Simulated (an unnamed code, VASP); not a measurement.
## Two plane-wave programs on SnO2

```
Sn O
1.0
     1.61709    0.93363    4.65657
    -1.61709    0.93363    4.65657
     0.00000   -1.86726    4.65657
Sn O
1 2
Direct
  0.50000 0.50000 0.50000
  0.23717 0.23717 0.23717
  0.76283 0.76283 0.76283
```

Change from the starting cell: strain -0.0300 x Voigt [0, 0, 1, 0, 0, 0], atoms carried along.

Alike in both runs: task single point; functional PBEsol; k mesh 12 × 12 × 12; occupations gaussian, width 0.05 eV; no spin polarisation.

|  | VASP | unnamed code |
| --- | --- | --- |
| version | VASP 6.6.1 | unnamed code |
| potentials or method | VASP PAW PBE potentials, release 64 (Sn_d, O) | scalar-relativistic, plane waves, PAW |
| plane-wave cutoff (eV) | 520 | 420 |
| valence electrons in the cell | 26 | 26 |

VASP gave:

- gap on the k mesh at the Fermi level (eV): 1.83
- least direct gap on the mesh (eV): 1.95
- pressure (GPa): -2.2
- traceless stress, the component that is largest in VASP (GPa): 1.36
- rms of the force components (eV/Å): 0.019

Q: What did the unnamed code give for the same quantities?

A: gap on the k mesh at the Fermi level (eV): 1.85; least direct gap on the mesh (eV): 1.97; pressure (GPa): -2.7; traceless stress, the component that is largest in VASP (GPa): 1.77; rms of the force components (eV/Å): 0.004.

VASP's potentials were made for PBE, not for PBEsol. Atom by atom the forces differ by 0.023 eV/Å (rms over components).

Cost of the runs:

- unnamed code: 12 s of wall time on 1 thread (processor not recorded), started by `dft run input.yaml --threads 1 --pin off --max-ram 1228MiB --backend cpu --events-out ev --progress --plain --runs-dir out`.

Each run was timed once on a shared host, so it is rough. A time includes anything else that the run computed. The unnamed code was a development build.
